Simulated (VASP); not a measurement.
Input of a VASP 6.6.1 run:

File INCAR:

```
  PREC = Accurate
  ENCUT = 750
  EDIFF = 1E-6
  ISMEAR = -1
  SIGMA = 0.01
  LREAL = F
  LASPH = T
  NELM = 120
  ALGO = Normal
  ISIF = 2
  LWAVE = F
  LCHARG = F
  GGA = PE
  NBANDS = 17
  GGA_COMPAT = F
```

The input KPOINTS:

```
Automatic mesh
0
Gamma
  4 4 4
```

Contents of POSCAR:

```
LiSb3
1.0
    4.6918381064      0.0000000000      0.0000000000
    0.0000000000      4.6918381064      0.0000000000
    0.0000000000      0.0000000000      4.6918381064
Li Sb
1 3
Direct
    0.0000000000      0.0000000000      0.0000000000
    0.0000000000      0.5000000000      0.5000000000
    0.5000000000      0.0000000000      0.5000000000
    0.5000000000      0.5000000000      0.0000000000
```

Potentials or basis: VASP PAW PBE potentials, release 64 (Li_sv, Sb).

Command:

```sh
$ cat potpaw_PBE.64/Li_sv/POTCAR potpaw_PBE.64/Sb/POTCAR > POTCAR
$ mpirun -np 1 vasp_std > vasp.out
```

**Question.** Predict the pressure.

**Answer.** -0.6 GPa.

**Question.** What does it give for the band gap on the k mesh?

**Answer.** Zero (bands 9 and 10 overlap by 2.28 eV).

Caveat: spin-orbit coupling is left out, which moves the levels of the heavy elements.

Cost: the PBE single point behind this (4 atoms in its input) took 30 s on one MPI rank of Intel Xeon (Emerald Rapids). The host was shared, so the time is rough.
